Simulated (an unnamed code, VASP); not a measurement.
# HgTe: VASP beside the unnamed code

```
Hg Te
1.0
     0.00000    3.45197    3.45197
     3.45197    0.00000    3.45197
     3.45197    3.45197    0.00000
Hg Te
1 1
Direct
  0.00000 0.00000 0.00000
  0.25000 0.25000 0.25000
```

Change from the starting cell: hydrostatic strain +5.0%.

Alike in both runs: task single point; functional r2SCAN; k mesh 6 × 6 × 6; occupations fermi-dirac, width 0.02 eV; no spin polarisation.

|  | VASP | unnamed code |
| --- | --- | --- |
| version | VASP 6.6.1 | unnamed code |
| potentials or method | VASP PAW PBE potentials, release 64 (Hg, Te) | plane waves, PAW |
| plane-wave cutoff (eV) | 520 | 500 |
| valence electrons in the cell | 18 | 36 |

```tsv
	VASP	unnamed code	unnamed code less VASP
pressure (GPa)	-4.0	-4.0	-0.03
```

VASP's potentials were made for PBE, not for r2SCAN. VASP's potentials hold 18 valence electrons a cell and the unnamed code's 36, so a difference there can come from the potentials and not from the codes.

Spin-orbit coupling is off throughout.
